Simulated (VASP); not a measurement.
A run of VASP 6.6.1:

INCAR

```
SYSTEM = Ga2B
  ALGO = Normal
  EDIFF = 1E-7
  EDIFFG = -0.04
  ENCUT = 500
  GGA = PE
  GGA_COMPAT = .FALSE.
  IBRION = 2
  ISIF = 3
  ISMEAR = 0
  LASPH = .TRUE.
  LCHARG = .FALSE.
  LREAL = .FALSE.
  LWAVE = .FALSE.
  NELM = 120
  NELMIN = 4
  NSW = 90
  PREC = Accurate
  SIGMA = 0.1
```

File KPOINTS:

```
k-points
0
G
  6 6 8
  0 0 0
```

Contents of POSCAR:

```
Ga2B
1.0
    4.5162010653      0.0000000000      0.0000000000
   -2.2581005326      3.9111448511      0.0000000000
    0.0000000000      0.0000000000      2.4804533775
Ga B
2 1
Direct
    0.3333333333      0.6666666667      0.5000000000
    0.6666666667      0.3333333333      0.5000000000
    0.0000000000      0.0000000000      0.5000000000
```

Potentials or basis: VASP PAW PBE potentials, release 64 (Ga_d, B).

Launch:

```sh
$ cat potpaw_PBE.64/Ga_d/POTCAR potpaw_PBE.64/B/POTCAR > POTCAR
$ mpirun -np 1 vasp_std > vasp.out
```

Hardware: 1 thread of Intel Xeon 8481C, with other jobs on the host.

Q: How long does it take, and how much memory?

A: Wall time 49 s on 1 thread of Intel Xeon 8481C, with other jobs on the host, peak memory 0.18 GiB. Counts: scf iterations 28, k points 35, ion steps 3.
